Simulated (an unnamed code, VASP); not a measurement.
# Hf3Ti2N5: VASP beside the unnamed code

Contents of INCAR:

```
PREC     = Accurate       # precision mode
ENCUT    = 520            # plane-wave cutoff, eV
EDIFF    = 1E-7           # SCF threshold, eV
ISMEAR   = 0              # smearing method
SIGMA    = 0.1            # smearing width, eV
LREAL    = F              # projectors in reciprocal space
LASPH    = T              # aspherical terms in the spheres
NELM     = 150            # most SCF steps
ALGO     = Normal         # electronic algorithm
ISIF     = 2              # what is computed and relaxed
LWAVE    = F              # write WAVECAR
LCHARG   = T              # write CHGCAR
ISPIN    = 2              # spin polarisation
MAGMOM   = 0 0 0 1 1 0 0 0 0 0 # initial moments
LORBIT   = 11             # projections on sites
LMAXMIX  = 4              # l up to which the mixer works
GGA      = PE             # functional
LELF     = T              # ELF
LVHAR    = T            
NBANDS   = 54             # bands
```

The input KPOINTS:

```
regular mesh
0
Gamma
  6 6 6
```

The input POSCAR:

```
Hf3Ti2N5
1.0
    1.5759509000      0.9098757000     12.7275263000
   -1.5759509000      0.9098757000     12.7275263000
    0.0000000000     -1.8197513000     12.7275263000
Hf Ti N
3 2 5
Direct
    0.7021540000      0.7021540000      0.7021540000
    0.2978460000      0.2978460000      0.2978460000
    0.5000000000      0.5000000000      0.5000000000
    0.1004370000      0.1004370000      0.1004370000
    0.8995630000      0.8995630000      0.8995630000
    0.4024280000      0.4024280000      0.4024280000
    0.0000000000      0.0000000000      0.0000000000
    0.5975720000      0.5975720000      0.5975720000
    0.2006490000      0.2006490000      0.2006490000
    0.7993510000      0.7993510000      0.7993510000
```

Input for the unnamed code:

```yaml
crystal:
  lattice:
    - [1.5759509, 0.9098757, 12.7275263]
    - [-1.5759509, 0.9098757, 12.7275263]
    - [0.0, -1.8197513, 12.7275263]
  atoms:
    - { symbol: Hf, position: [0.702154, 0.702154, 0.702154] }
    - { symbol: Hf, position: [0.297846, 0.297846, 0.297846] }
    - { symbol: Hf, position: [0.5, 0.5, 0.5] }
    - { symbol: Ti, position: [0.100437, 0.100437, 0.100437], spin: 1.0 }
    - { symbol: Ti, position: [0.899563, 0.899563, 0.899563], spin: 1.0 }
    - { symbol: "N", position: [0.402428, 0.402428, 0.402428] }
    - { symbol: "N", position: [0.0, 0.0, 0.0] }
    - { symbol: "N", position: [0.597572, 0.597572, 0.597572] }
    - { symbol: "N", position: [0.200649, 0.200649, 0.200649] }
    - { symbol: "N", position: [0.799351, 0.799351, 0.799351] }
basis:
  ecutwfc: 420
kpoints:
  mp_grid: { grid: [6, 6, 6] }
hamiltonian:
  xc: pbe
scf:
  occupations: { method: gaussian, width: 0.1 }
  lower_state_search: "off"
output:
  forces: true
  stress: true
  eigenvalues: true
  populations: true
magnetization:
  spin_polarized: true
```

Alike in both runs: task single point; functional PBE; k mesh 6 × 6 × 6; occupations gaussian, width 0.1 eV; collinear spin.

|  | VASP | unnamed code |
| --- | --- | --- |
| version | VASP 6.6.1 | unnamed code |
| potentials or method | VASP PAW PBE potentials, release 64 (Hf_pv, Ti_sv, N) | scalar-relativistic, plane waves, PAW |
| plane-wave cutoff (eV) | 520 | 420 |
| valence electrons in the cell | 79 | 127 |

|  | VASP | unnamed code | unnamed code less VASP |
| --- | --- | --- | --- |
| gap on the k mesh at the Fermi level (eV) | none | none | - |
| pressure (GPa) | -1.5 | -0.1 | +1.42 |
| traceless stress, the component that is largest in VASP (GPa) | 0.58 | 0.60 | +0.020 |
| rms of the force components (eV/Å) | 0.091 | 0.051 | -0.0395 |
| net moment per atom (μB) | 0.00 | 0.00 | 0.000 |

Atom by atom the forces differ by 0.051 eV/Å (rms over components). A gap of «none» marks a metal or a gap that the smearing closes. The functional is the same, so the differences come from potentials, cutoffs and numerics. VASP's potentials hold 79 valence electrons a cell and the unnamed code's 127, so a difference there can come from the potentials and not from the codes. The unnamed code's warnings: seeded moment not kept.

The k mesh is coarse, so the values compare programs but aren't converged. Spin-orbit coupling is off throughout.

How long it took:

|  | VASP | unnamed code |
| --- | --- | --- |
| wall time | not given | 11 s |
| run on | 1 core | 4 threads |
| processor | Intel Xeon 6975P-C (Granite Rapids) | Intel Xeon 6975P-C (Granite Rapids) |
| launch command | `mpirun -np 1 vasp_std > vasp.out` | `dft run input.yaml --threads 4 --pin off --max-ram 8192MiB --backend cpu --events-out ev --progress --plain --runs-dir out` |

Each time is that of a single run on a shared host, so it is rough. A time includes anything else that the run computed. The unnamed code was a development build.
